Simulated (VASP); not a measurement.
# BH24C12F3 in VASP: single point with PBE+D3(BJ)

Aim: the single point of BH24C12F3 with PBE+D3(BJ).

Program: VASP 6.6.1. These are calculated values, not measurements. Logs are shortened: lines on timing, memory, paths and dates and some standing lists are left out, and cuts for length are marked.

**1. The cell of the first run**

The cell holds a disordered packing, 40 atoms: a = 8.529 Å, b = 8.529 Å, c = 8.529 Å, α = 90.00°, β = 90.00°, γ = 90.00°.

**2. Single point, PBE+D3(BJ)**

File INCAR:

```
SYSTEM = BH24C12F3
PREC     = Accurate       ! precision mode
ENCUT    = 910            ! plane-wave cutoff, eV
EDIFF    = 1E-6           ! SCF threshold, eV
ISMEAR   = -1             ! smearing method
SIGMA    = 0.05           ! smearing width, eV
LREAL    = Auto         
LASPH    = .TRUE.         ! aspherical terms in the spheres
NELM     = 120            ! most SCF steps
ALGO     = Normal         ! electronic algorithm
ISIF     = 2              ! what is computed and relaxed
LWAVE    = .FALSE.        ! write WAVECAR
LCHARG   = .FALSE.        ! write CHGCAR
GGA      = PE             ! functional
IVDW     = 12             ! dispersion correction
NBANDS   = 74             ! bands
GGA_COMPAT= .FALSE.
```

File KPOINTS:

```
regular mesh
0
G
  1 1 1
  0 0 0
```

File POSCAR:

```
BH24C12F3
1.0
    8.5288520000      0.0000000000      0.0000000000
    0.0000000000      8.5288520000      0.0000000000
    0.0000000000      0.0000000000      8.5288520000
B F C H
1 3 12 24
Direct
    0.9701121431      0.7337353916      0.6052777863
    1.0770522648      0.6710944736      0.5109952320
    0.8683251523      0.8370358329      0.5496269825
    0.9656236903      0.6936948549      0.7549947344
    0.8832088384      0.4914900319      0.1869573732
    0.8261102271      0.6367796639      0.1805261382
    0.4594376841      0.2951508539      0.1524977195
    0.4654837228      0.4477105743      0.1200231207
    0.6943332964      0.0927626478      0.8064332959
    0.6090225008     -0.0346853226      0.8363361566
    0.4680307587      0.4665427711      0.6066789152
    0.6175925755      0.4535587626      0.5635329816
    0.2091634017      0.7478580856      0.1127928689
    0.2375342999      0.8744445596      0.0260952609
    0.0729041483      0.3075480919      0.7003578233
    0.1400735397      0.1920859196      0.7812030734
    1.0013969651      0.4677715439      0.2296613907
    0.8138119317      0.3905435549      0.1496654114
    0.8949058696      0.7384130337      0.2166953614
    0.7081889346      0.6604411479      0.1371475811
    0.4634353816      0.2069176931      0.0599629803
    0.4508650121      0.2525961884      0.2729214230
    0.4746108119      0.4913702885      0.0001049273
    0.4613099446      0.5364253279      0.2119791071
    0.7809113401      0.0951757074      0.7121782866
    0.6814746333      0.1997693553      0.8756347014
    0.6221380665     -0.1415914085      0.7672997989
    0.5224506043     -0.0381417885      0.9306911853
    0.3757013572      0.4912724269      0.5215499924
    0.4307622506      0.4521764469      0.7281444987
    0.6548921951      0.4664810002      0.4418265695
    0.7091336391      0.4280438811      0.6492850993
    0.2193662957      0.7499149138      0.2403214518
    0.1730887684      0.6373176560      0.0600573247
    0.2717019375      0.9861367298      0.0781803832
    0.2265864796      0.8716866416     -0.1012580646
   -0.0456621429      0.3474184824      0.7270402790
    0.1334463107      0.3680053640      0.6054391389
    0.0785623031      0.1324549606      0.8761935698
    0.2593047665      0.1531019602      0.7558975401
```

Potentials or basis: VASP PAW PBE potentials, release 64 (B_h, F_h, C_h, H_h).

Run with:

```sh
> cat potpaw_PBE.64/B_h/POTCAR potpaw_PBE.64/F_h/POTCAR potpaw_PBE.64/C_h/POTCAR potpaw_PBE.64/H_h/POTCAR > POTCAR
> mpirun -np 1 vasp_gam > vasp.out
```

OUTCAR:

```text
SYSTEM = BH24C12F3
   PREC = Accurate
   ENCUT = 910
   EDIFF = 1E-6
   ISMEAR = -1
   LREAL = Auto
   LASPH = .TRUE.
   NELM = 120
   ISIF = 2
   GGA = PE
   IVDW = 12
 IVDW          = 12

 ion  position               nearest neighbor table
   1  0.970  0.734  0.605-   4 1.32   3 1.32   2 1.33
   2  0.077  0.671  0.511-   1 1.33
   3  0.868  0.837  0.550-   1 1.32
   4  0.966  0.694  0.755-   1 1.32
   5  0.883  0.491  0.187-  17 1.09  18 1.09   6 1.33
   6  0.826  0.637  0.181-  20 1.09  19 1.09   5 1.33
   7  0.459  0.295  0.152-  21 1.09  22 1.09   8 1.33
   8  0.465  0.448  0.120-  24 1.09  23 1.09   7 1.33
   9  0.694  0.093  0.806-  25 1.09  26 1.09  10 1.33
  10  0.609  0.965  0.836-  27 1.09  28 1.09   9 1.33
  11  0.468  0.467  0.607-  30 1.09  29 1.09  12 1.33
  12  0.618  0.454  0.564-  31 1.09  32 1.09  11 1.33
  13  0.209  0.748  0.113-  34 1.09  33 1.09  14 1.33
  14  0.238  0.874  0.026-  36 1.09  35 1.09  13 1.33
  15  0.073  0.308  0.700-  38 1.09  37 1.09  16 1.33
  16  0.140  0.192  0.781-  39 1.09  40 1.09  15 1.33
  17  0.001  0.468  0.230-   5 1.09
  18  0.814  0.391  0.150-   5 1.09
  19  0.895  0.738  0.217-   6 1.09
  20  0.708  0.660  0.137-   6 1.09
  21  0.463  0.207  0.060-   7 1.09
  22  0.451  0.253  0.273-   7 1.09
[... 16 lines left out ...]
  39  0.079  0.132  0.876-  16 1.09
  40  0.259  0.153  0.756-  16 1.09

  LATTYP: Found a simple cubic cell.
 ALAT       =     8.5288520000

  Lattice vectors:

 A1 = (   8.5288520000,   0.0000000000,   0.0000000000)
 A2 = (   0.0000000000,   8.5288520000,   0.0000000000)
 A3 = (   0.0000000000,   0.0000000000,   8.5288520000)

Analysis of symmetry for initial positions (statically):
=====================================================================
 Subroutine PRICEL returns:
 Original cell was already a primitive cell.

 Routine SETGRP: Setting up the symmetry group for a
 simple cubic supercell.

 Subroutine GETGRP returns: Found  1 space group operations
 (whereof  1 operations were pure point group operations)
 out of a pool of 48 trial point group operations.

The static configuration has the point symmetry C_1 .

Analysis of symmetry for dynamics (positions and initial velocities):
=====================================================================
 Subroutine PRICEL returns:
 Original cell was already a primitive cell.

 Routine SETGRP: Setting up the symmetry group for a
 simple cubic supercell.

 Subroutine GETGRP returns: Found  1 space group operations
 (whereof  1 operations were pure point group operations)
 out of a pool of 48 trial point group operations.

The dynamic configuration has the point symmetry C_1 .

 Subroutine INISYM returns: Found  1 space group operations
 (whereof  1 operations are pure point group operations),
 and found     1 'primitive' translations

----------------------------------------------------------------------------------------

                                     Primitive cell

  volume of cell :     620.3999

  direct lattice vectors                    reciprocal lattice vectors
     8.528852000  0.000000000  0.000000000     0.117249074  0.000000000  0.000000000
     0.000000000  8.528852000  0.000000000     0.000000000  0.117249074  0.000000000
     0.000000000  0.000000000  8.528852000     0.000000000  0.000000000  0.117249074

  length of vectors
     8.528852000  8.528852000  8.528852000     0.117249074  0.117249074  0.117249074

  position of ions in fractional coordinates (direct lattice)
     0.970112143  0.733735392  0.605277786
     0.077052265  0.671094474  0.510995232
     0.868325152  0.837035833  0.549626983
     0.965623690  0.693694855  0.754994734
     0.883208838  0.491490032  0.186957373
     0.826110227  0.636779664  0.180526138
[... 32 lines left out ...]
     0.078562303  0.132454961  0.876193570
     0.259304767  0.153101960  0.755897540

  ion indices of the primitive-cell ions
   primitive index   ion index
                 1           1
                 2           2
                 3           3
                 4           4
                 5           5
                 6           6
[... 32 lines left out ...]
                39          39
                40          40

----------------------------------------------------------------------------------------

 KPOINTS: regular mesh

Automatic generation of k-mesh.
 Grid dimensions read from file:
 generate k-points for:    1    1    1

 Generating k-lattice:

  Cartesian coordinates                     Fractional coordinates (reciprocal lattice)
     0.117249074  0.000000000  0.000000000     1.000000000  0.000000000  0.000000000
     0.000000000  0.117249074  0.000000000     0.000000000  1.000000000  0.000000000
     0.000000000  0.000000000  0.117249074     0.000000000  0.000000000  1.000000000

  Length of vectors
     0.117249074  0.117249074  0.117249074

  Shift w.r.t. Gamma in fractional coordinates (k-lattice)
     0.000000000  0.000000000  0.000000000

 Subroutine IBZKPT returns following result:
 ===========================================

 Found      1 irreducible k-points:

 Following reciprocal coordinates:
            Coordinates               Weight
  0.000000  0.000000  0.000000      1.000000
   k-points           NKPTS =      1   k-points in BZ     NKDIM =      1   number of bands    NBANDS=     74
   number of dos      NEDOS =    301   number of ions     NIONS =     40
   total plane-waves  NPLWV = 592704
   dimension x,y,z NGX =    84 NGY =   84 NGZ =   84
   dimension x,y,z NGXF=   168 NGYF=  168 NGZF=  168
   ions per type =               1   3  12  24
   NGX,Y,Z   is equivalent  to a cutoff of  16.37, 16.37, 16.37 a.u.
   NGXF,Y,Z  is equivalent  to a cutoff of  32.75, 32.75, 32.75 a.u.
 SYSTEM =  BH24C12F3
   PREC   = accura    normal or accurate (medium, high low for compatibility)
   ISTART =      0    job   : 0-new  1-cont  2-samecut
   ICHARG =      2    charge: 1-file 2-atom 10-const
   ISPIN  =      1    spin polarized calculation?
   LNONCOLLINEAR =      F non collinear calculations
   LSORBIT =      F    spin-orbit coupling
   LASPH  =      T    aspherical Exc in radial PAW
   ENCUT  =  910.0 eV  66.88 Ry    8.18 a.u.  20.98 20.98 20.98*2*pi/ulx,y,z
   NELM   =    120;   NELMIN=  2; NELMDL= -5     # of ELM steps
   EDIFF  = 0.1E-05   stopping-criterion for ELM
   LREAL  =      T    real-space projection
   EDIFFG = 0.1E-04   stopping-criterion for IOM
   NSW    =      0    number of steps for IOM
   IBRION =     -1    ionic relax: 0-MD 1-quasi-New 2-CG
   NFREE  =      0    steps in history (QN), initial steepest desc. (CG)
   ISIF   =      2    stress and relaxation
   ISYM   =      2    0-nonsym 1-usesym 2-fastsym
   POTIM  = 0.5000    time-step for ionic-motion
   TEBEG  =    0.0;   TEEND  =   0.0 temperature during run
   PSTRESS=    0.0 pullay stress
   NELECT =      96.0000    total number of electrons
   NUPDOWN=      -1.0000    fix difference up-down
   EMIN   =  10.00;   EMAX   =-10.00  energy-range for DOS
   EFERMI =   0.00;   METHOD = LEGACY
   ISMEAR =    -1;   SIGMA  =   0.05  broadening in eV -4-tet -1-fermi 0-gaus
   EFERMI_NEDOS =   21; number of points for ismear=-14 and -15
   IALGO  =     38    algorithm
   IMIX   =      4    mixing-type and parameters
     AMIX     =   0.40;   BMIX     =  1.00
     AMIX_MAG =   1.60;   BMIX_MAG =  1.00
  volume/ion in A,a.u.               =      15.51       104.67
  Fermi-wavevector in a.u.,A,eV,Ry     =   0.878904  1.660887 10.510118  0.772472
  Thomas-Fermi vector in A             =   1.999054
   LORBIT       =      0    0 simple, 1 ext, 2 COOP (PROOUT), +10 PAW based schemes
   GGA     = PE    functional components
   LHFCALC =     F    Hartree Fock is set to
   AEXX    =    0.0000 exact exchange contribution
   IVDW    =    12    specifies the selected vdW correction
   LEPSILON=     F    determine dielectric tensor
   LRPA    =     F    only Hartree local field effects (RPA)
 non-spin polarized calculation
  energy-cutoff  :      910.00
  volume of cell :      620.40
 maximum number of plane-waves:     19321
 NGX is ok and might be reduce to    84
   NGX = 41   NGY = 41   NGZ = 41

 number of electron      96.0000002 magnetization

 Free energy of the ion-electron system (eV)
  ---------------------------------------------------
  ext. energy  EPLUGINS =         0.00000000
  ---------------------------------------------------
  free energy    TOTEN  =      -215.52769889 eV

  energy without entropy =     -215.52769889  energy(sigma->0) =     -215.52769889

 E-fermi :  -2.6216     XC(G=0):  -5.5691

 val. band max:       -3.8999530914   @ k =   0.0000   0.0000   0.0000
 cond. band min:       1.1804441575   @ k =   0.0000   0.0000   0.0000
 fundamental gap:      5.0803972489
 Fermi energy:        -2.6216326992

 k-point     1 :       0.0000    0.0000    0.0000
  band No.  band energies     occupation
      1     -29.2617      2.00000
      2     -28.3239      2.00000
      3     -28.2592      2.00000
      4     -16.3712      2.00000
      5     -16.2620      2.00000
      6     -16.2318      2.00000
[... 52 lines left out ...]
     59       3.1142      0.00000
     60       3.1296      0.00000
 [bands above 60 left out]

------------------------ aborting loop because EDIFF is reached ----------------------------------------

 Edisp (eV)   -1.35036

 E8    (eV) :    -0.3142

  FORCE on cell =-STRESS in cart. coord.  units (eV):
  Direction    XX          YY          ZZ          XY          YZ          ZX
  --------------------------------------------------------------------------------------
  -------------------------------------------------------------------------------------
  Total      -0.56907    -1.03724    -1.38487     0.15674    -0.40288    -0.05470
  in kB      -1.46962    -2.67865    -3.57641     0.40477    -1.04044    -0.14127
  external pressure =       -2.57 kB  Pullay stress =        0.00 kB

 VOLUME and BASIS-vectors are now :
 -----------------------------------------------------------------------------
  energy-cutoff  :      910.00
  volume of cell :      620.40
      direct lattice vectors                 reciprocal lattice vectors
     8.528852000  0.000000000  0.000000000     0.117249074  0.000000000  0.000000000
     0.000000000  8.528852000  0.000000000     0.000000000  0.117249074  0.000000000
     0.000000000  0.000000000  8.528852000     0.000000000  0.000000000  0.117249074

 POSITION                                       TOTAL-FORCE (eV/Angst)
 -----------------------------------------------------------------------------------
      8.27394      6.25792      5.16232        -0.109096      0.061477     -0.011715
      0.65717      5.72367      4.35820        -0.026934      0.063363      0.063134
      7.40582      7.13895      4.68769         0.110037     -0.074096     -0.020468
      8.23566      5.91642      6.43924         0.036729     -0.008311     -0.057792
      7.53276      4.19185      1.59453        -0.018789      0.007853      0.003515
      7.04577      5.43100      1.53968         0.016728     -0.017368     -0.003346
[... 32 lines left out ...]
      0.67005      1.12969      7.47293         0.007543      0.014797     -0.002601
      2.21157      1.30578      6.44694         0.007290      0.002629     -0.003398
 -----------------------------------------------------------------------------------
    total drift:                                0.003664      0.020303     -0.008742

  FREE ENERGIE OF THE ION-ELECTRON SYSTEM (eV)
  ---------------------------------------------------
  free  energy   TOTEN  =      -216.8780627973 eV

  energy  without entropy=     -216.8780627972  energy(sigma->0) =     -216.87806280
```

It took 3.2 min on 1 thread of Intel Xeon Platinum 8488C (Sapphire Rapids), shared host; peak memory 1.1 GiB.

What came out:

* Free energy: -216.8781 eV
* Pressure: -0.3 GPa
* Largest force: 0.134 eV/Å
* Band gap on the k mesh: 5.08 eV
* Dispersion energy per atom: -0.034 eV

Forces in eV/Å, atoms in the order of the input:
```
B   -0.109  0.061 -0.012
F   -0.027  0.063  0.063
F    0.110 -0.074 -0.020
F    0.037 -0.008 -0.058
C   -0.019  0.008  0.004
C    0.017 -0.017 -0.003
C   -0.008 -0.013  0.006
C   -0.008  0.002  0.000
C   -0.005 -0.027  0.000
C    0.013  0.017  0.007
C    0.009  0.009 -0.014
C   -0.006  0.003  0.008
C    0.001  0.006  0.006
C    0.000 -0.007  0.001
C    0.003 -0.012  0.010
C   -0.007  0.017 -0.011
H    0.002 -0.008 -0.003
H    0.011  0.025  0.025
H   -0.015 -0.031 -0.025
H   -0.001  0.000 -0.007
H   -0.017  0.006  0.014
H    0.006 -0.007 -0.010
H   -0.011 -0.003  0.014
H    0.008 -0.014 -0.015
H   -0.053  0.001  0.036
H    0.009 -0.008 -0.005
H   -0.010 -0.006  0.007
H    0.059 -0.015 -0.029
H    0.001  0.010  0.010
H   -0.008  0.001 -0.004
H    0.004  0.008  0.011
H   -0.004 -0.002  0.000
H    0.000  0.002  0.003
H   -0.001 -0.005 -0.004
H    0.008  0.001  0.007
H   -0.001  0.004 -0.001
H   -0.003 -0.001  0.000
H    0.000 -0.004 -0.006
H    0.008  0.015 -0.003
H    0.007  0.003 -0.003
```

Caveat: the k points lie up to 0.74 Å⁻¹ apart; the cutoff is under 1.25 times the usual one of these potentials, so pressure, stress and relaxed cells hold a basis-set (Pulay) error.
